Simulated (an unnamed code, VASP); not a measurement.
**BaTiO3: VASP beside the unnamed code**

```xyz
5
Lattice="3.7373 -0.4965 0.0224 -0.3500 3.2812 3.1101 0.3715 -2.7600 2.5899" Properties=species:S:1:pos:R:3 pbc="T T T"
Ba    0.0355    0.5145    5.6877
Ti    1.8801    0.0222    2.9237
O     3.7426   -0.2450    2.8371
O     2.0623   -1.3475    4.1468
O     1.6981    1.6366    4.3891
```

Alike in both runs: functional PBE; k mesh 6 × 5 × 6; occupations fermi-dirac, width 0.05 eV; no spin polarisation.

|  | VASP | unnamed code |
| --- | --- | --- |
| version | VASP 6.6.1 | unnamed code |
| potentials or method | VASP PAW PBE potentials, release 64 (Ba_sv, Ti_sv, O_h) | unnamed-code PAW |
| plane-wave cutoff (eV) | 1340 | 420 |
| valence electrons in the cell | 40 | 40 |
| task | single point | band structure |

The unnamed code gave:

| Quantity | Value |
| --- | --- |
| gap on the k mesh at the Fermi level (eV) | 0.35 |
| least direct gap on the mesh (eV) | 0.45 |
| pressure (GPa) | 18.4 |
| traceless stress, the component that is largest in VASP (GPa) | 30.92 |
| rms of the force components (eV/Å) | 0.267 |

Problem. Which values does VASP return?

Solution. gap on the k mesh at the Fermi level (eV): 0.27; least direct gap on the mesh (eV): 0.39; pressure (GPa): 21.0; traceless stress, the component that is largest in VASP (GPa): 32.72; rms of the force components (eV/Å): 0.279.

Atom by atom the forces differ by 0.017 eV/Å (rms over components). With one functional, cell and mesh, what is left measures potentials, basis and numerics.

Neither program's run includes spin-orbit coupling.

Time and hardware:

- unnamed code: 20 s of wall time on 2 threads of an Intel Xeon Platinum 8259CL (Skylake/Cascade Lake), started by `dft run input.yaml --threads 2 --pin off --max-ram 5632MiB --backend cpu --events-out ev --progress --plain --runs-dir out`.

Each time is that of a single run on a shared host, so it is rough. A time includes anything else that the run computed. The unnamed code was a development build. These times show the scale of the cost.
